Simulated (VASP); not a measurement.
# Au (Fm-3m) in VASP: relaxation of cell and atoms with LDA

Aim: the relaxation of cell and atoms of Au with LDA.

Everything below comes from runs of VASP 6.6.1. Logs are shortened: lines on timing, memory, paths and dates and some standing lists are left out, and cuts for length are marked.

### Step 1. The cell of the first run

Symmetry: Fm-3m, No. 225, cubic system. Conventional cell: a = 4.070 Å, b = 4.070 Å, c = 4.070 Å, α = 90.00°, β = 90.00°, γ = 90.00°. Within 3.8 Å of Au (site symmetry m-3m) lie 12 Au at 2.88 Å.

### Step 2. Relaxation of cell and atoms, LDA

INCAR

```
SYSTEM = Au
PREC = Accurate ; ENCUT = 500
EDIFF = 1E-7 ; ISMEAR = 0
SIGMA = 0.05 ; LREAL = .FALSE.
LASPH = .TRUE. ; NELM = 120
ALGO = Normal ; ISIF = 3
LWAVE = .FALSE. ; LCHARG = .FALSE.
GGA = CA ; IBRION = 2
NSW = 80 ; EDIFFG = -0.01
GGA_COMPAT = .FALSE. ; NELMIN = 4
```

KPOINTS

```
regular mesh
0
G
  20 20 20
  0 0 0
```

POSCAR

```
Au
1.0
    0.0000000000      2.0350000000      2.0350000000
    2.0350000000      0.0000000000      2.0350000000
    2.0350000000      2.0350000000      0.0000000000
Au
1
Direct
    0.0000000000      0.0000000000      0.0000000000
```

Potentials or basis: VASP PAW LDA potentials, release 64 (Au).

Launch:

```
cat potpaw_LDA.64/Au/POTCAR > POTCAR
mpirun -np 1 vasp_std > vasp.out
```

OUTCAR:

```text
SYSTEM = Au
   PREC = Accurate
   ENCUT = 500
   EDIFF = 1E-7
   ISMEAR = 0
   LREAL = .FALSE.
   LASPH = .TRUE.
   NELM = 120
   ISIF = 3
   GGA = CA
   IBRION = 2
   NSW = 80
   EDIFFG = -0.01
   NELMIN = 4

 ion  position               nearest neighbor table
   1  0.000  0.000  0.000-

  LATTYP: Found a face centered cubic cell.
 ALAT       =     4.0700000000

  Lattice vectors:

 A1 = (   0.0000000000,   2.0350000000,   2.0350000000)
 A2 = (   2.0350000000,   0.0000000000,   2.0350000000)
 A3 = (   2.0350000000,   2.0350000000,   0.0000000000)

Analysis of symmetry for initial positions (statically):
=====================================================================
 Subroutine PRICEL returns:
 Original cell was already a primitive cell.

 Routine SETGRP: Setting up the symmetry group for a
 face centered cubic supercell.

 Subroutine GETGRP returns: Found 48 space group operations
 (whereof 48 operations were pure point group operations)
 out of a pool of 48 trial point group operations.

The static configuration has the point symmetry O_h .

Analysis of symmetry for dynamics (positions and initial velocities):
=====================================================================
 Subroutine PRICEL returns:
 Original cell was already a primitive cell.

 Routine SETGRP: Setting up the symmetry group for a
 face centered cubic supercell.

 Subroutine GETGRP returns: Found 48 space group operations
 (whereof 48 operations were pure point group operations)
 out of a pool of 48 trial point group operations.

The dynamic configuration has the point symmetry O_h .

 Subroutine INISYM returns: Found 48 space group operations
 (whereof 48 operations are pure point group operations),
 and found     1 'primitive' translations

----------------------------------------------------------------------------------------

                                     Primitive cell

  volume of cell :      16.8548

  direct lattice vectors                    reciprocal lattice vectors
     0.000000000  2.035000000  2.035000000    -0.245700246  0.245700246  0.245700246
     2.035000000  0.000000000  2.035000000     0.245700246 -0.245700246  0.245700246
     2.035000000  2.035000000  0.000000000     0.245700246  0.245700246 -0.245700246

  length of vectors
     2.877924599  2.877924599  2.877924599     0.425565309  0.425565309  0.425565309

  position of ions in fractional coordinates (direct lattice)
     0.000000000  0.000000000  0.000000000

  ion indices of the primitive-cell ions
   primitive index   ion index
                 1           1

----------------------------------------------------------------------------------------

 KPOINTS: regular mesh

Automatic generation of k-mesh.
 Grid dimensions read from file:
 generate k-points for:   20   20   20

 Generating k-lattice:

  Cartesian coordinates                     Fractional coordinates (reciprocal lattice)
    -0.012285012  0.012285012  0.012285012     0.050000000  0.000000000  0.000000000
     0.012285012 -0.012285012  0.012285012     0.000000000  0.050000000  0.000000000
     0.012285012  0.012285012 -0.012285012     0.000000000  0.000000000  0.050000000

  Length of vectors
     0.021278265  0.021278265  0.021278265

  Shift w.r.t. Gamma in fractional coordinates (k-lattice)
     0.000000000  0.000000000  0.000000000

 Subroutine IBZKPT returns following result:
 ===========================================

 Found    256 irreducible k-points:

 Following reciprocal coordinates:
            Coordinates               Weight
  0.000000  0.000000  0.000000      1.000000
  0.050000  0.000000  0.000000      8.000000
  0.100000  0.000000  0.000000      8.000000
  0.150000  0.000000  0.000000      8.000000
  0.200000  0.000000  0.000000      8.000000
  0.250000  0.000000  0.000000      8.000000
[... 16 lines left out ...]
 -0.400000  0.050000  0.000000     24.000000
 -0.350000  0.050000  0.000000     24.000000
 [... further k-points ...]
   k-points           NKPTS =    256   k-points in BZ     NKDIM =    256   number of bands    NBANDS=      9
   number of dos      NEDOS =    301   number of ions     NIONS =      1
   total plane-waves  NPLWV =  13824
   dimension x,y,z NGX =    24 NGY =   24 NGZ =   24
   dimension x,y,z NGXF=    48 NGYF=   48 NGZF=   48
   ions per type =               1
   NGX,Y,Z   is equivalent  to a cutoff of  13.86, 13.86, 13.86 a.u.
   NGXF,Y,Z  is equivalent  to a cutoff of  27.73, 27.73, 27.73 a.u.
 SYSTEM =  Au
   PREC   = accura    normal or accurate (medium, high low for compatibility)
   ISTART =      0    job   : 0-new  1-cont  2-samecut
   ICHARG =      2    charge: 1-file 2-atom 10-const
   ISPIN  =      1    spin polarized calculation?
   LNONCOLLINEAR =      F non collinear calculations
   LSORBIT =      F    spin-orbit coupling
   LASPH  =      T    aspherical Exc in radial PAW
   ENCUT  =  500.0 eV  36.75 Ry    6.06 a.u.   5.25  5.25  5.25*2*pi/ulx,y,z
   NELM   =    120;   NELMIN=  4; NELMDL= -5     # of ELM steps
   EDIFF  = 0.1E-06   stopping-criterion for ELM
   LREAL  =      F    real-space projection
   EDIFFG = -.1E-01   stopping-criterion for IOM
   NSW    =     80    number of steps for IOM
   IBRION =      2    ionic relax: 0-MD 1-quasi-New 2-CG
   NFREE  =      1    steps in history (QN), initial steepest desc. (CG)
   ISIF   =      3    stress and relaxation
   ISYM   =      2    0-nonsym 1-usesym 2-fastsym
   POTIM  = 0.5000    time-step for ionic-motion
   TEBEG  =    0.0;   TEEND  =   0.0 temperature during run
   PSTRESS=    0.0 pullay stress
   NELECT =      11.0000    total number of electrons
   NUPDOWN=      -1.0000    fix difference up-down
   EMIN   =  10.00;   EMAX   =-10.00  energy-range for DOS
   EFERMI =   0.00;   METHOD = LEGACY
   ISMEAR =     0;   SIGMA  =   0.05  broadening in eV -4-tet -1-fermi 0-gaus
   EFERMI_NEDOS =   21; number of points for ismear=-14 and -15
   IALGO  =     38    algorithm
   IMIX   =      4    mixing-type and parameters
     AMIX     =   0.40;   BMIX     =  1.00
     AMIX_MAG =   1.60;   BMIX_MAG =  1.00
  volume/ion in A,a.u.               =      16.85       113.74
  Fermi-wavevector in a.u.,A,eV,Ry     =   1.420032  2.683470 27.436005  2.016489
  Thomas-Fermi vector in A             =   2.540990
   LORBIT       =      0    0 simple, 1 ext, 2 COOP (PROOUT), +10 PAW based schemes
   GGA     = CA    functional components
   LHFCALC =     F    Hartree Fock is set to
   AEXX    =    0.0000 exact exchange contribution
   IVDW    =     0    specifies the selected vdW correction
   LEPSILON=     F    determine dielectric tensor
   LRPA    =     F    only Hartree local field effects (RPA)
 conjugate gradient relaxation of ions
 non-spin polarized calculation
 Gauss-broadening in eV      SIGMA  =   0.05
  energy-cutoff  :      500.00
  volume of cell :       16.85
 maximum number of plane-waves:       444
 NGX is ok and might be reduce to    24

--------------------------------------- Ionic step        1  -------------------------------------------

 number of electron      10.9999999 magnetization

 Free energy of the ion-electron system (eV)
  ---------------------------------------------------
  ext. energy  EPLUGINS =         0.00000000
  ---------------------------------------------------
  free energy    TOTEN  =        -4.44416663 eV

  energy without entropy =       -4.44383957  energy(sigma->0) =       -4.44400310

------------------------ aborting loop because EDIFF is reached ----------------------------------------

  FORCE on cell =-STRESS in cart. coord.  units (eV):
  Direction    XX          YY          ZZ          XY          YZ          ZX
  --------------------------------------------------------------------------------------
  -------------------------------------------------------------------------------------
  Total       -0.2633579     -0.2633579     -0.2633579     -0.0000000      0.0000000      0.0000000
  in kB      -25.0341978    -25.0341978    -25.0341978     -0.0000000      0.0000000      0.0000000
  external PRESSURE =     -25.0341978 kB  Pullay stress =       0.0000000 kB

 VOLUME and BASIS-vectors are now :
 -----------------------------------------------------------------------------
  energy-cutoff  :      500.00
  volume of cell :       16.85
      direct lattice vectors                 reciprocal lattice vectors
     0.000000000  2.035000000  2.035000000    -0.245700246  0.245700246  0.245700246
     2.035000000  0.000000000  2.035000000     0.245700246 -0.245700246  0.245700246
     2.035000000  2.035000000  0.000000000     0.245700246  0.245700246 -0.245700246

 POSITION                                       TOTAL-FORCE (eV/Angst)
 -----------------------------------------------------------------------------------
      0.00000      0.00000      0.00000         0.000000      0.000000      0.000000
 -----------------------------------------------------------------------------------
    total drift:                               -0.000000      0.000000      0.000000

  FREE ENERGIE OF THE ION-ELECTRON SYSTEM (eV)
  ---------------------------------------------------
  free  energy   TOTEN  =        -4.4441666327 eV

  energy  without entropy=       -4.4438395735  energy(sigma->0) =       -4.44400310

--------------------------------------- Ionic step        2  -------------------------------------------

 number of electron      11.0000000 magnetization

 E-fermi :  10.1240     XC(G=0): -13.2705

 val. band max:       10.0661673291   @ k =   0.5000   0.3000   0.1500
 cond. band min:      10.1257170816   @ k =   0.5000   0.1000   0.0000
 fundamental gap:      0.0595497524
 Fermi energy:        10.1239902141

 k-point     1 :       0.0000    0.0000    0.0000
  band No.  band energies     occupation
      1      -0.3046      2.00000
      2       5.1584      2.00000
      3       5.1584      2.00000
      4       5.1584      2.00000
      5       6.8362      2.00000
      6       6.8362      2.00000
      7      24.5478      0.00000
      8      28.7892      0.00000
      9      28.7892      0.00000

 k-point     2 :       0.0500    0.0000    0.0000
  band No.  band energies     occupation
      1      -0.2129      2.00000
      2       5.1258      2.00000
      3       5.1916      2.00000
      4       5.1916      2.00000
      5       6.8201      2.00000
      6       6.8201      2.00000
      7      24.6672      0.00000
      8      28.2121      0.00000
      9      28.9082      0.00000
[... 286 lines left out ...]
 POSITION                                       TOTAL-FORCE (eV/Angst)
 -----------------------------------------------------------------------------------
      0.00000      0.00000      0.00000         0.000000      0.000000     -0.000000
 -----------------------------------------------------------------------------------
    total drift:                               -0.000000      0.000000      0.000000

  FREE ENERGIE OF THE ION-ELECTRON SYSTEM (eV)
  ---------------------------------------------------
  free  energy   TOTEN  =        -4.4395919048 eV

  energy  without entropy=       -4.4392381381  energy(sigma->0) =       -4.43941502

--------------------------------------- Ionic step        3  -------------------------------------------

 number of electron      10.9999999 magnetization

 Free energy of the ion-electron system (eV)
  ---------------------------------------------------
  ext. energy  EPLUGINS =         0.00000000
  ---------------------------------------------------
  free energy    TOTEN  =        -4.44595640 eV

  energy without entropy =       -4.44562731  energy(sigma->0) =       -4.44579185

 E-fermi :   9.6759     XC(G=0): -13.1246

 val. band max:        9.6156361391   @ k =   0.5000   0.1500   0.0500
 cond. band min:       9.6904351058   @ k =   0.5000   0.2500   0.1000
 fundamental gap:      0.0747989667
 Fermi energy:         9.6758619785

 k-point     1 :       0.0000    0.0000    0.0000
  band No.  band energies     occupation
      1      -0.4718      2.00000
      2       4.8609      2.00000
      3       4.8609      2.00000
      4       4.8609      2.00000
      5       6.4671      2.00000
      6       6.4671      2.00000
      7      24.1534      0.00000
      8      28.2487      0.00000
      9      28.2487      0.00000

 k-point     2 :       0.0500    0.0000    0.0000
  band No.  band energies     occupation
      1      -0.3822      2.00000
      2       4.8300      2.00000
      3       4.8928      2.00000
      4       4.8928      2.00000
      5       6.4519      2.00000
      6       6.4519      2.00000
      7      24.2662      0.00000
      8      27.6706      0.00000
      9      28.3610      0.00000
[... 286 lines left out ...]
 POSITION                                       TOTAL-FORCE (eV/Angst)
 -----------------------------------------------------------------------------------
      0.00000      0.00000      0.00000        -0.000000      0.000000      0.000000
 -----------------------------------------------------------------------------------
    total drift:                               -0.000000      0.000000     -0.000000

  FREE ENERGIE OF THE ION-ELECTRON SYSTEM (eV)
  ---------------------------------------------------
  free  energy   TOTEN  =        -4.4459563952 eV

  energy  without entropy=       -4.4456273084  energy(sigma->0) =       -4.44579185

 reached required accuracy - stopping structural energy minimisation
```

It took 62 s on 1 thread of Intel Xeon 8481C, shared host; peak memory 0.17 GiB.

What came out:

- Free energy: -4.4460 eV
- Relaxed volume: 16.63 Å³/atom
- Relaxed cell: a = 2.865 Å, b = 2.865 Å, c = 2.865 Å, α = 60.00°, β = 60.00°, γ = 60.00°
- Space group after relaxing (to 0.1 Å): Fm-3m (No. 225)
- Energy gained by relaxing: 1.8 meV/atom
- Ionic steps: 3
- Pressure after relaxing: 0.0 GPa
- Band gap on the k mesh: zero (an odd number of electrons rules out a gap without spin polarisation)

Step by step:
| step | energy change (eV) | largest force (eV/Å) | pressure (GPa) | volume (Å³) |
| --- | --- | --- | --- | --- |
| 1 | 0.0000 | 0.0000 | -2.50 | 16.85 |
| 2 | 0.0046 | 0.0000 | 5.13 | 16.22 |
| 3 | -0.0018 | 0.0000 | -0.02 | 16.63 |

Final structure:
```
Au
1.0
     0.00000    2.02594    2.02594
     2.02594    0.00000    2.02594
     2.02594    2.02594    0.00000
Au
1
Cartesian
  0.0000 0.0000 0.0000
```

Caveat: spin-orbit coupling is left out, which moves the levels of the heavy elements.

The gap in the log of VASP goes by the Fermi energy; the results here count the filled bands.